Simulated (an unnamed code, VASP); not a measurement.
Two plane-wave programs on InGa2O

```
In Ga O
1.0
     2.34396    1.35328    3.62523
    -2.34396    1.35328    3.62523
     0.00000   -2.70657    3.62523
In Ga O
1 2 1
Cartesian
  0.0000 0.0000 5.4378
  0.0000 0.0000 8.9280
  0.0000 0.0000 1.9477
  0.0000 0.0000 0.0000
```

Alike in both runs: task relaxation of cell and atoms; functional PBE; k mesh 6 × 6 × 6; occupations gaussian, width 0.1 eV; no spin polarisation.

```csv
,VASP,unnamed code
version,VASP 6.6.1,unnamed code
potentials or method,"VASP PAW PBE potentials, release 64 (In_d, Ga_d, O_h), cutoff 1340 eV","scalar-relativistic, plane waves, PAW"
valence electrons in the cell,45,45
```

|  | VASP | unnamed code | unnamed code less VASP |
| --- | --- | --- | --- |
| gap on the k mesh at the Fermi level, each at its own relaxed structure (eV) | none | none | - |
| relaxed volume (Å³/atom) | 21.43 | 22.23 | +0.798 |
| relaxed length of the cell vector where the two differ most in proportion (Å) | 4.659 | 4.779 | +0.1201 |

A gap of «none» marks a metal or a gap that the smearing closes.

Noted on VASP's run: the volume moved by over 15 %.

Time and hardware:

|  | VASP | unnamed code |
| --- | --- | --- |
| wall time | not given | 41 s |
| run on | 1 core | 1 thread |
| processor | Intel Xeon 6975P-C (Granite Rapids) | Intel Xeon at 2.7 GHz |
| launch command | `mpirun -np 1 vasp_std > vasp.out` | `dft run input.yaml --threads 1 --pin off --max-ram 2560MiB --backend cpu --events-out ev --progress --plain --runs-dir out` |

Each time is that of a single run on a host shared with other jobs, which can slow it. The unnamed code's time covers its whole relaxation, of 10 steps. The unnamed code was a development build.
